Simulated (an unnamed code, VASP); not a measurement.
# KI: VASP beside the unnamed code

The input INCAR:

```
PREC = Accurate
ENCUT = 520
EDIFF = 1E-7
ISMEAR = -1
SIGMA = 0.02
LREAL = False
LASPH = True
NELM = 100
ALGO = Normal
ISIF = 2
LWAVE = False
LCHARG = False
GGA = PE
NBANDS = 15
```

Contents of KPOINTS:

```
Automatic mesh
0
Gamma
  6 6 6
```

File POSCAR:

```
KI
1.0
    0.0000000000      3.9658942500      3.9052160680
    3.9658942500      0.0000000000      3.9052160680
    3.9658942500      3.9658942500      0.0000000000
K I
1 1
Direct
    0.0000000000      0.0000000000      0.0000000000
    0.2500000000      0.2500000000      0.2500000000
```

Input for the unnamed code:

```yaml
crystal:
  lattice:
    - [0.0, 3.96589425, 3.905216068]
    - [3.96589425, 0.0, 3.905216068]
    - [3.96589425, 3.96589425, 0.0]
  atoms:
    - { symbol: K, position: [0.0, 0.0, 0.0] }
    - { symbol: I, position: [0.25, 0.25, 0.25] }
kpoints:
  mp_grid: { grid: [6, 6, 6] }
  band_path:
    path:
      - [0.0, 0.0, 0.0]
      - [-0.5, -0.5, 0.0]
      - [-0.375, -0.375, 0.25]
      - [-0.375, 0.0, 0.375]
      - [0.0, 0.0, 0.5]
      - [-0.5, -0.25, 0.25]
      - [-0.010417, 0.145833, -0.166667]
    npoints: 1
hamiltonian:
  xc: pbe
scf:
  occupations: { method: fermi_dirac, width: 0.02 }
  n_extra_bands: 4
output:
  forces: true
  stress: true
  eigenvalues: true
  write_density: true
  write_potential: true
  elf: true
  volumetric_format: npy
```

Change from the starting cell: uniaxial_z strain -1.5%.

Alike in both runs: task single point; functional PBE; k mesh 6 × 6 × 6; occupations fermi-dirac, width 0.02 eV; no spin polarisation.

|  | VASP | unnamed code |
| --- | --- | --- |
| version | VASP 6.6.1 | unnamed code |
| potentials or method | VASP PAW PBE potentials, release 64 (K_sv, I) | plane waves, PAW |
| plane-wave cutoff (eV) | 520 | 420 |
| valence electrons in the cell | 16 | 26 |

|  | VASP | unnamed code | unnamed code less VASP |
| --- | --- | --- | --- |
| gap on the k mesh at the Fermi level (eV) | 3.95 | 3.95 | +0.003 |
| pressure (GPa) | 0.3 | 0.3 | -0.01 |

VASP's potentials hold 16 valence electrons a cell and the unnamed code's 26, so a difference there can come from the potentials and not from the codes. The unnamed code's warnings: xc potential rough in thin density.

Spin-orbit coupling is off throughout.

How long it took:

|  | VASP | unnamed code |
| --- | --- | --- |
| wall time | not given | 2.4 s |
| run on | 1 core | 4 threads |
| processor | Intel Xeon Platinum 8259CL (Skylake/Cascade Lake) | Arm Neoverse V1 |
| launch command | `mpirun -np 1 vasp_std > vasp.out` | `dft run input.yaml --threads 4 --pin off --max-ram 3686MiB --backend cpu --events-out ev --progress --plain --runs-dir out` |

Each time is that of a single run on a host shared with other jobs, which can slow it. A run may also have computed things that aren't shown. The unnamed code was a development build.
